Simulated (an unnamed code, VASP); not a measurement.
## Two plane-wave programs on ZnPt

The input INCAR:

```
SYSTEM = ZnPt
ALGO = Normal
EDIFF = 1E-6
ENCUT = 570
GGA_COMPAT = .False.
ISIF = 2
ISMEAR = 0
LASPH = .True.
LCHARG = .True.
LELF = .True.
LREAL = .False.
LVHAR = .True.
LWAVE = .False.
NBANDS = 22
NELM = 120
PREC = Accurate
SIGMA = 0.15
```

File KPOINTS:

```
k-points
0
Gamma
  16 16 14
  0 0 0
```

The input POSCAR:

```
ZnPt
1.0
    2.8640000000      0.0214800000      0.0000000000
    0.0214800000      2.8640000000      0.0000000000
    0.0000000000      0.0000000000      3.5100000000
Zn Pt
1 1
Direct
    0.5000000000      0.5000000000      0.5000000000
    0.0000000000      0.0000000000      0.0000000000
```

Input for the unnamed code:

```yaml
crystal:
  lattice:
    - [2.864, 0.02148, 0.0]
    - [0.02148, 2.864, 0.0]
    - [0.0, 0.0, 3.51]
  atoms:
    - { symbol: Zn, position: [0.5, 0.5, 0.5] }
    - { symbol: Pt, position: [0.0, 0.0, 0.0] }
basis:
  ecutwfc: 420
kpoints:
  mp_grid: { grid: [16, 16, 14] }
hamiltonian:
  xc: lda
scf:
  occupations: { method: gaussian, width: 0.15 }
output:
  forces: true
  stress: true
  eigenvalues: true
```

Change from the starting cell: strain +0.0150 x Voigt [0, 0, 0, 0, 0, 1], atoms carried along.

Alike in both runs: task single point; functional LDA; k mesh 16 × 16 × 14; occupations gaussian, width 0.15 eV; no spin polarisation.

|  | VASP | unnamed code |
| --- | --- | --- |
| version | VASP 6.6.1 | unnamed code |
| potentials or method | VASP PAW LDA potentials, release 64 (Zn, Pt_sv_GW) | scalar-relativistic, plane waves, PAW |
| plane-wave cutoff (eV) | 570 | 420 |
| valence electrons in the cell | 30 | 30 |

VASP gave:

- gap on the k mesh at the Fermi level (eV): none
- pressure (GPa): -10.8
- traceless stress, the component that is largest in VASP (GPa): -0.77

**Question.** Estimate the unnamed code's values.

**Answer.** gap on the k mesh at the Fermi level (eV): none; pressure (GPa): -11.0; traceless stress, the component that is largest in VASP (GPa): -0.76.

LDA's correlation is that of Perdew and Zunger in VASP and of Perdew and Wang (1992) in the unnamed code. A gap of «none» marks a metal or a gap that the smearing closes.

Spin-orbit coupling is off throughout.
